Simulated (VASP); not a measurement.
# SrHgIr3 (Pm-3m) in VASP: notebook

The runs below take SrHgIr3 through single point, relaxation of cell and atoms, with PBE.

All numbers are computed with VASP 6.6.1; they aren't measurements. Logs are shortened: lines on timing, memory, paths and dates and some standing lists are left out, and cuts for length are marked.

### 1 The cell of the first run

It takes space group Pm-3m (No. 221, cubic). The conventional cell has a = 5.007 Å, b = 5.007 Å, c = 5.007 Å, α = 90.00°, β = 90.00°, γ = 90.00°. Sr (site symmetry m-3m) has 12 Ir at 3.54 Å and 8 Hg at 4.34 Å within 4.7 Å. Within 3.3 Å of Hg (site symmetry m-3m) lie 6 Ir at 2.50 Å. Ir (site symmetry 4/mmm) has 2 Hg at 2.50 Å within 3.3 Å.

### 2 Single point, PBE

Contents of INCAR:

```
PREC     = Accurate       # precision mode
ENCUT    = 520            # plane-wave cutoff, eV
EDIFF    = 1E-7           # SCF threshold, eV
ISMEAR   = 0              # smearing method
SIGMA    = 0.1            # smearing width, eV
LREAL    = F              # projectors in reciprocal space
LASPH    = T              # aspherical terms in the spheres
NELM     = 60             # most SCF steps
ALGO     = Normal         # electronic algorithm
ISIF     = 2              # what is computed and relaxed
LWAVE    = F              # write WAVECAR
LCHARG   = F              # write CHGCAR
GGA      = PE             # functional
NBANDS   = 32             # bands
```

Contents of KPOINTS:

```
regular mesh
0
Gamma
  4 4 4
```

Contents of POSCAR:

```
SrHgIr3
1.0
    5.0071025212      0.0000000000      0.0000000000
    0.0000000000      5.0071025212      0.0000000000
    0.0000000000      0.0000000000      5.0071025212
Sr Hg Ir
1 1 3
Direct
    0.0000000000      0.0000000000      0.0000000000
    0.5000000000      0.5000000000      0.5000000000
    0.0000000000      0.5000000000      0.5000000000
    0.5000000000      0.0000000000      0.5000000000
    0.5000000000      0.5000000000      0.0000000000
```

Potentials or basis: VASP PAW PBE potentials, release 64 (Sr_sv, Hg, Ir).

Started as:

```
cat potpaw_PBE.64/Sr_sv/POTCAR potpaw_PBE.64/Hg/POTCAR potpaw_PBE.64/Ir/POTCAR > POTCAR
mpirun -np 1 vasp_std > vasp.out
```

OUTCAR:

```text
PREC = Accurate
   ENCUT = 520
   EDIFF = 1E-7
   ISMEAR = 0
   LREAL = F
   LASPH = T
   NELM = 60
   ISIF = 2
   GGA = PE

 ion  position               nearest neighbor table
   1  0.000  0.000  0.000-   3 3.54   4 3.54   5 3.54   3 3.54   4 3.54   3 3.54   5 3.54   3 3.54
                             4 3.54   5 3.54   4 3.54   5 3.54   2 4.34   2 4.34   2 4.34   2 4.34
   2  0.500  0.500  0.500-   3 2.50   4 2.50   5 2.50   5 2.50   4 2.50   3 2.50   1 4.34   1 4.34
                             1 4.34   1 4.34   1 4.34   1 4.34   1 4.34   1 4.34
   3  0.000  0.500  0.500-   2 2.50   2 2.50   1 3.54   1 3.54   1 3.54   1 3.54
   4  0.500  0.000  0.500-   2 2.50   2 2.50   1 3.54   1 3.54   1 3.54   1 3.54
   5  0.500  0.500  0.000-   2 2.50   2 2.50   1 3.54   1 3.54   1 3.54   1 3.54

  LATTYP: Found a simple cubic cell.
 ALAT       =     5.0071025212

  Lattice vectors:

 A1 = (   5.0071025212,   0.0000000000,   0.0000000000)
 A2 = (   0.0000000000,   5.0071025212,   0.0000000000)
 A3 = (   0.0000000000,   0.0000000000,   5.0071025212)

Analysis of symmetry for initial positions (statically):
=====================================================================
 Subroutine PRICEL returns:
 Original cell was already a primitive cell.

 Routine SETGRP: Setting up the symmetry group for a
 simple cubic supercell.

 Subroutine GETGRP returns: Found 48 space group operations
 (whereof 48 operations were pure point group operations)
 out of a pool of 48 trial point group operations.

The static configuration has the point symmetry O_h .

Analysis of symmetry for dynamics (positions and initial velocities):
=====================================================================
 Subroutine PRICEL returns:
 Original cell was already a primitive cell.

 Routine SETGRP: Setting up the symmetry group for a
 simple cubic supercell.

 Subroutine GETGRP returns: Found 48 space group operations
 (whereof 48 operations were pure point group operations)
 out of a pool of 48 trial point group operations.

The dynamic configuration has the point symmetry O_h .

 Subroutine INISYM returns: Found 48 space group operations
 (whereof 48 operations are pure point group operations),
 and found     1 'primitive' translations

----------------------------------------------------------------------------------------

                                     Primitive cell

  volume of cell :     125.5334

  direct lattice vectors                    reciprocal lattice vectors
     5.007102521  0.000000000  0.000000000     0.199716302  0.000000000  0.000000000
     0.000000000  5.007102521  0.000000000     0.000000000  0.199716302  0.000000000
     0.000000000  0.000000000  5.007102521     0.000000000  0.000000000  0.199716302

  length of vectors
     5.007102521  5.007102521  5.007102521     0.199716302  0.199716302  0.199716302

  position of ions in fractional coordinates (direct lattice)
     0.000000000  0.000000000  0.000000000
     0.500000000  0.500000000  0.500000000
     0.000000000  0.500000000  0.500000000
     0.500000000  0.000000000  0.500000000
     0.500000000  0.500000000  0.000000000

  ion indices of the primitive-cell ions
   primitive index   ion index
                 1           1
                 2           2
                 3           3
                 4           4
                 5           5

----------------------------------------------------------------------------------------

 KPOINTS: regular mesh

Automatic generation of k-mesh.
 Grid dimensions read from file:
 generate k-points for:    4    4    4

 Generating k-lattice:

  Cartesian coordinates                     Fractional coordinates (reciprocal lattice)
     0.049929076  0.000000000  0.000000000     0.250000000  0.000000000  0.000000000
     0.000000000  0.049929076  0.000000000     0.000000000  0.250000000  0.000000000
     0.000000000  0.000000000  0.049929076     0.000000000  0.000000000  0.250000000

  Length of vectors
     0.049929076  0.049929076  0.049929076

  Shift w.r.t. Gamma in fractional coordinates (k-lattice)
     0.000000000  0.000000000  0.000000000

 Subroutine IBZKPT returns following result:
 ===========================================

 Found     10 irreducible k-points:

 Following reciprocal coordinates:
            Coordinates               Weight
  0.000000  0.000000  0.000000      1.000000
  0.250000  0.000000  0.000000      6.000000
  0.500000  0.000000  0.000000      3.000000
  0.250000  0.250000  0.000000     12.000000
  0.500000  0.250000  0.000000     12.000000
  0.500000  0.500000  0.000000      3.000000
  0.250000  0.250000  0.250000      8.000000
  0.500000  0.250000  0.250000     12.000000
  0.500000  0.500000  0.250000      6.000000
  0.500000  0.500000  0.500000      1.000000
   k-points           NKPTS =     10   k-points in BZ     NKDIM =     10   number of bands    NBANDS=     32
   number of dos      NEDOS =    301   number of ions     NIONS =      5
   total plane-waves  NPLWV =  64000
   dimension x,y,z NGX =    40 NGY =   40 NGZ =   40
   dimension x,y,z NGXF=    80 NGYF=   80 NGZF=   80
   ions per type =               1   1   3
   NGX,Y,Z   is equivalent  to a cutoff of  13.28, 13.28, 13.28 a.u.
   NGXF,Y,Z  is equivalent  to a cutoff of  26.56, 26.56, 26.56 a.u.
 SYSTEM =  unknown system
   PREC   = accura    normal or accurate (medium, high low for compatibility)
   ISTART =      0    job   : 0-new  1-cont  2-samecut
   ICHARG =      2    charge: 1-file 2-atom 10-const
   ISPIN  =      1    spin polarized calculation?
   LNONCOLLINEAR =      F non collinear calculations
   LSORBIT =      F    spin-orbit coupling
   LASPH  =      T    aspherical Exc in radial PAW
   ENCUT  =  520.0 eV  38.22 Ry    6.18 a.u.   9.31  9.31  9.31*2*pi/ulx,y,z
   NELM   =     60;   NELMIN=  2; NELMDL= -5     # of ELM steps
   EDIFF  = 0.1E-06   stopping-criterion for ELM
   LREAL  =      F    real-space projection
   EDIFFG = 0.1E-05   stopping-criterion for IOM
   NSW    =      0    number of steps for IOM
   IBRION =     -1    ionic relax: 0-MD 1-quasi-New 2-CG
   NFREE  =      0    steps in history (QN), initial steepest desc. (CG)
   ISIF   =      2    stress and relaxation
   ISYM   =      2    0-nonsym 1-usesym 2-fastsym
   POTIM  = 0.5000    time-step for ionic-motion
   TEBEG  =    0.0;   TEEND  =   0.0 temperature during run
   PSTRESS=    0.0 pullay stress
   NELECT =      49.0000    total number of electrons
   NUPDOWN=      -1.0000    fix difference up-down
   EMIN   =  10.00;   EMAX   =-10.00  energy-range for DOS
   EFERMI =   0.00;   METHOD = LEGACY
   ISMEAR =     0;   SIGMA  =   0.10  broadening in eV -4-tet -1-fermi 0-gaus
   EFERMI_NEDOS =   21; number of points for ismear=-14 and -15
   IALGO  =     38    algorithm
   IMIX   =      4    mixing-type and parameters
     AMIX     =   0.40;   BMIX     =  1.00
     AMIX_MAG =   1.60;   BMIX_MAG =  1.00
  volume/ion in A,a.u.               =      25.11       169.43
  Fermi-wavevector in a.u.,A,eV,Ry     =   1.196429  2.260924 19.475965  1.431443
  Thomas-Fermi vector in A             =   2.332370
   LORBIT       =      0    0 simple, 1 ext, 2 COOP (PROOUT), +10 PAW based schemes
   GGA     = PE    functional components
   LHFCALC =     F    Hartree Fock is set to
   AEXX    =    0.0000 exact exchange contribution
   IVDW    =     0    specifies the selected vdW correction
   LEPSILON=     F    determine dielectric tensor
   LRPA    =     F    only Hartree local field effects (RPA)
 non-spin polarized calculation
 Gauss-broadening in eV      SIGMA  =   0.10
  energy-cutoff  :      520.00
  volume of cell :      125.53
 maximum number of plane-waves:      3415
 NGX is ok and might be reduce to    40

 number of electron      49.0000002 magnetization

 Free energy of the ion-electron system (eV)
  ---------------------------------------------------
  ext. energy  EPLUGINS =         0.00000000
  ---------------------------------------------------
  free energy    TOTEN  =       -20.79471326 eV

  energy without entropy =      -20.73792495  energy(sigma->0) =      -20.76631911

 E-fermi :   2.9644     XC(G=0): -10.3659

 val. band max:        2.9546535475   @ k =   0.5000   0.2500   0.0000
 cond. band min:       3.0313050385   @ k =   0.5000   0.2500   0.2500
 fundamental gap:      0.0766514910
 Fermi energy:         2.9643604487

 k-point     1 :       0.0000    0.0000    0.0000
  band No.  band energies     occupation
      1     -31.5091      2.00000
      2     -13.4898      2.00000
      3     -13.4898      2.00000
      4     -13.4898      2.00000
      5      -5.6623      2.00000
      6      -5.6623      2.00000
[... 24 lines left out ...]
     31       9.3294      0.00000
     32       9.3294      0.00000

 k-point     2 :       0.2500    0.0000    0.0000
  band No.  band energies     occupation
      1     -31.5088      2.00000
      2     -13.5056      2.00000
      3     -13.4903      2.00000
      4     -13.4903      2.00000
      5      -5.6575      2.00000
      6      -5.4670      2.00000
[... 24 lines left out ...]
     31       7.9398      0.00000
     32       8.5412      0.00000

 k-point     3 :       0.5000    0.0000    0.0000
  band No.  band energies     occupation
      1     -31.5084      2.00000
      2     -13.5214      2.00000
      3     -13.4909      2.00000
      4     -13.4909      2.00000
      5      -5.6527      2.00000
      6      -5.3779      2.00000
[... 24 lines left out ...]
     31       7.7247      0.00000
     32       8.9662      0.00000

 k-point     4 :       0.2500    0.2500    0.0000
  band No.  band energies     occupation
      1     -31.5085      2.00000
      2     -13.5061      2.00000
      3     -13.5021      2.00000
      4     -13.4907      2.00000
      5      -5.5734      2.00000
      6      -5.1640      2.00000
[... 164 lines left out ...]
     31       6.5849      0.00000
     32       8.6655      0.00000

 k-point     9 :       0.5000    0.5000    0.2500
  band No.  band energies     occupation
      1     -31.5078      2.00000
      2     -13.5110      2.00000
      3     -13.5110      2.00000
      4     -13.4996      2.00000
      5      -5.0296      2.00000
      6      -4.4579      2.00000
[... 24 lines left out ...]
     31       5.9481      0.00000
     32       8.9882      0.00000

 k-point    10 :       0.5000    0.5000    0.5000
  band No.  band energies     occupation
      1     -31.5076      2.00000
      2     -13.5077      2.00000
      3     -13.5077      2.00000
      4     -13.5077      2.00000
      5      -4.4539      2.00000
      6      -4.4539      2.00000
[... 24 lines left out ...]
     31       4.8122      0.00000
     32       9.3651      0.00000

------------------------ aborting loop because EDIFF is reached ----------------------------------------

  FORCE on cell =-STRESS in cart. coord.  units (eV):
  Direction    XX          YY          ZZ          XY          YZ          ZX
  --------------------------------------------------------------------------------------
  -------------------------------------------------------------------------------------
  Total        0.7800570      0.7800570      0.7800570     -0.0000000     -0.0000000      0.0000000
  in kB        9.9558295      9.9558295      9.9558295     -0.0000000     -0.0000000      0.0000000
  external PRESSURE =       9.9558295 kB  Pullay stress =       0.0000000 kB

 VOLUME and BASIS-vectors are now :
 -----------------------------------------------------------------------------
  energy-cutoff  :      520.00
  volume of cell :      125.53
      direct lattice vectors                 reciprocal lattice vectors
     5.007102521  0.000000000  0.000000000     0.199716302  0.000000000  0.000000000
     0.000000000  5.007102521  0.000000000     0.000000000  0.199716302  0.000000000
     0.000000000  0.000000000  5.007102521     0.000000000  0.000000000  0.199716302

 POSITION                                       TOTAL-FORCE (eV/Angst)
 -----------------------------------------------------------------------------------
      0.00000      0.00000      0.00000         0.000000      0.000000      0.000000
      2.50355      2.50355      2.50355         0.000000      0.000000      0.000000
      0.00000      2.50355      2.50355         0.000000      0.000000      0.000000
      2.50355      0.00000      2.50355         0.000000      0.000000      0.000000
      2.50355      2.50355      0.00000         0.000000      0.000000      0.000000
 -----------------------------------------------------------------------------------
    total drift:                                0.000000     -0.000000     -0.000000

  FREE ENERGIE OF THE ION-ELECTRON SYSTEM (eV)
  ---------------------------------------------------
  free  energy   TOTEN  =       -20.7947132643 eV

  energy  without entropy=      -20.7379249546  energy(sigma->0) =      -20.76631911
```

It took 37 s on 1 thread of AMD EPYC 9R45 (Zen 5), shared host; peak memory 0.23 GiB.

What came out:

* Free energy: -20.7947 eV
* Pressure: 1.0 GPa
* Band gap on the k mesh: zero (an odd number of electrons rules out a gap without spin polarisation)

Caveat: spin-orbit coupling is left out, which moves the levels of the heavy elements.

### 3 Relaxation of cell and atoms, PBE

This run uses another cell than the first one, of 18.56 Å³/atom.

Contents of INCAR:

```
SYSTEM = SrHgIr3
  PREC = Accurate
  ENCUT = 600
  EDIFF = 1E-7
  ISMEAR = 0
  SIGMA = 0.1
  LREAL = .FALSE.
  LASPH = .TRUE.
  NELM = 60
  ALGO = Normal
  ISIF = 3
  LWAVE = .FALSE.
  LCHARG = .FALSE.
  GGA = PE
  IBRION = 2
  NSW = 90
  EDIFFG = -0.04
```

Contents of KPOINTS:

```
regular mesh
0
G
  4 4 4
  0 0 0
```

Edit POSCAR of step 2 so:

```diff
@@ -2,5 +2,5 @@
 1.0
-    5.0071025212      0.0000000000      0.0000000000
-    0.0000000000      5.0071025212      0.0000000000
-    0.0000000000      0.0000000000      5.0071025212
+    4.5274364379      0.0000000000      0.0000000000
+    0.0000000000      4.5274364379      0.0000000000
+    0.0000000000      0.0000000000      4.5274364379
 Sr Hg Ir
```

Potentials or basis: VASP PAW PBE potentials, release 64 (Sr_sv, Hg, Ir).

Started as:

```
cat potpaw_PBE.64/Sr_sv/POTCAR potpaw_PBE.64/Hg/POTCAR potpaw_PBE.64/Ir/POTCAR > POTCAR
mpirun -np 1 vasp_std > vasp.out
```

It took 2 min on 1 thread of Intel Xeon 8481C, shared host; peak memory 0.24 GiB.

The run converged. Its results:

| Item | Value |
| --- | --- |
| Free energy | -20.7906 eV |
| Relaxed volume | 25.35 Å³/atom |
| Relaxed cell | a = 5.023 Å, b = 5.023 Å, c = 5.023 Å, α = 90.00°, β = 90.00°, γ = 90.00° |
| Space group after relaxing (to 0.1 Å) | Pm-3m (No. 221) |
| Energy gained by relaxing | 956.2 meV/atom |
| Ionic steps | 5 |
| Pressure after relaxing | 0.1 GPa |
| Band gap on the k mesh | zero (an odd number of electrons rules out a gap without spin polarisation) |

Step by step:
```csv
step,energy change (eV),largest force (eV/Å),pressure (GPa),volume (Å³)
1,0.0000,0.0000,61.08,92.80
2,1.5221,0.0000,-11.33,223.96
3,-4.6871,0.0000,-4.12,133.80
4,-4.7638,0.0000,-1.88,129.76
5,-4.7811,0.0000,0.11,126.73
```

Final structure:
```xyz
5
Lattice="5.0230 0.0000 0.0000 0.0000 5.0230 0.0000 0.0000 0.0000 5.0230" Properties=species:S:1:pos:R:3 pbc="T T T"
Sr    0.0000    0.0000    0.0000
Hg    2.5115    2.5115    2.5115
Ir    0.0000    2.5115    2.5115
Ir    2.5115    0.0000    2.5115
Ir    2.5115    2.5115    0.0000
```

Levels at points of the mesh, in eV from the Fermi level:
```tsv
k point	band 21	band 22	band 23	band 24	band 25	band 26	band 27	band 28
(0.00, 0.00, 0.00)	0.11	0.11	0.34	0.56	0.56	1.00	1.00	1.00
(0.50, 0.00, 0.00)	-0.69	-0.46	-0.34	-0.34	0.11	0.55	2.37	2.37
(0.50, 0.50, 0.00)	-0.75	-0.61	-0.61	-0.52	-0.22	0.52	0.52	0.87
(0.50, 0.50, 0.50)	-0.33	-0.33	0.14	0.14	0.14	0.90	0.90	0.90
```

Caveat: the volume moved by over 15 % at a fixed basis, so the end points are rough; spin-orbit coupling is left out, which moves the levels of the heavy elements.

The gap in the log of VASP goes by the Fermi energy; the results here count the filled bands.